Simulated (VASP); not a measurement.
Write the native input for VASP 6.6.1 that does the following.

```
Task                   : single point
Functional             : PBE
Potentials or basis    : VASP PAW PBE potentials, release 64 (In_d, Al, N)
Cutoff                 : 600 eV
k mesh                 : 6 × 6 × 6
Occupations            : gaussian, width 0.1 eV
Spin                   : no spin polarisation
Dipole correction      : no
Further INCAR settings : ALGO = Normal; EDIFF = 1e-06; NBANDS = 31
```

The structure of Al3InN4 lies in POSCAR:

```
Al3InN4
1.0
   -3.2361101500      0.0000000000      0.0000000000
    0.0000000000      5.6051071800      0.0000000000
    1.6180550700     -2.8025535900     -5.1893756100
In Al N
1 3 4
Direct
    0.7503564900      0.4170231600      0.5007130000
    0.2503564900      0.9170231600      0.5007130000
    0.0003565100      0.3336898400      0.0007130000
    0.5003565100      0.8336898400      0.0007130000
    0.5596435000      0.2263101600      0.1192870000
    0.0596434900      0.7263101600      0.1192870000
    0.8096435000      0.1429768300      0.6192870000
    0.3096435000      0.6429768400      0.6192870000
```

These files were run (other wordings do the same):

INCAR

```
  PREC = Accurate
  ENCUT = 600
  EDIFF = 1E-6
  ISMEAR = 0
  SIGMA = 0.1
  LREAL = F
  LASPH = T
  NELM = 120
  ALGO = Normal
  ISIF = 2
  LWAVE = F
  LCHARG = F
  GGA = PE
  NBANDS = 31
  GGA_COMPAT = F
```

KPOINTS

```
regular mesh
0
Gamma
  6 6 6
```

Potentials or basis: VASP PAW PBE potentials, release 64 (In_d, Al, N).

Launch:

```bash
$ cat potpaw_PBE.64/In_d/POTCAR potpaw_PBE.64/Al/POTCAR potpaw_PBE.64/N/POTCAR > POTCAR
$ mpirun -np 1 vasp_std > vasp.out
```

It gave:

```yaml
Pressure: 6.4 GPa
Largest_force: 5.151 eV/Å
Band_gap_on_the_k_mesh: 2.33 eV
```

Caveat: the cell stands under pressure; spin-orbit coupling is left out, which moves the levels of the heavy elements; forces of over 1 eV/Å act on the atoms, so gaps and moduli don't describe the material at rest.

It took 5.6 min on 1 thread of Oxide Virtual Turin-like Processor (shared host), peak memory 0.35 GiB.
